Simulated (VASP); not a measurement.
In3Se:

```
In Se
1.0
     4.80376    0.00000    0.00000
     0.00000    4.80376    0.00000
     0.00000    0.00000    4.80376
In Se
3 1
Direct
  0.00000 0.50000 0.50000
  0.50000 0.00000 0.50000
  0.50000 0.50000 0.00000
  0.00000 0.00000 0.00000
```

| Quantity | Value |
| --- | --- |
| Program | VASP 6.6.1 |
| Task | relaxation of cell and atoms |
| Functional | PBEsol |
| Dispersion | D4 |
| Potentials or basis | VASP PAW PBE potentials, release 64 (In_d, Se) |
| Cutoff | 600 eV |
| k mesh | 10 × 10 × 10 |
| Occupations | gaussian, width 0.1 eV |
| Spin | no spin polarisation |

At the start: pressure -4.1 GPa; volume 27.71 Å³/atom.

Question: How do energy, volume and symmetry change on relaxing?

Answer: Over 3 steps the energy falls by 43.4 meV/atom and the volume is 24.70 Å³/atom (-10.9 %); space group Pm-3m (No. 221, to 0.1 Å) before and after.

The path:
| step | energy change (eV) | largest force (eV/Å) | pressure (GPa) | volume (Å³) |
| --- | --- | --- | --- | --- |
| 1 | 0.0000 | 0.0000 | -4.12 | 110.85 |
| 2 | -0.1721 | 0.0000 | -0.48 | 99.80 |
| 3 | -0.1736 | 0.0000 | -0.02 | 98.80 |

Final structure:
```
In Se
1.0
     4.62301    0.00000    0.00000
     0.00000    4.62301    0.00000
     0.00000    0.00000    4.62301
In Se
3 1
Cartesian
  0.0000 2.3115 2.3115
  2.3115 0.0000 2.3115
  2.3115 2.3115 0.0000
  0.0000 0.0000 0.0000
```

Caveat: the PAW data sets were made with another functional, which shifts forces and pressure a little.

Time and hardware: the PBEsol+D4 cell relaxation behind this (4 atoms in its input) took 7.5 min of wall time on one MPI rank of Intel Xeon 8481C. Command: `mpirun -np 1 vasp_std > vasp.out`. The host was shared, so the time is rough.
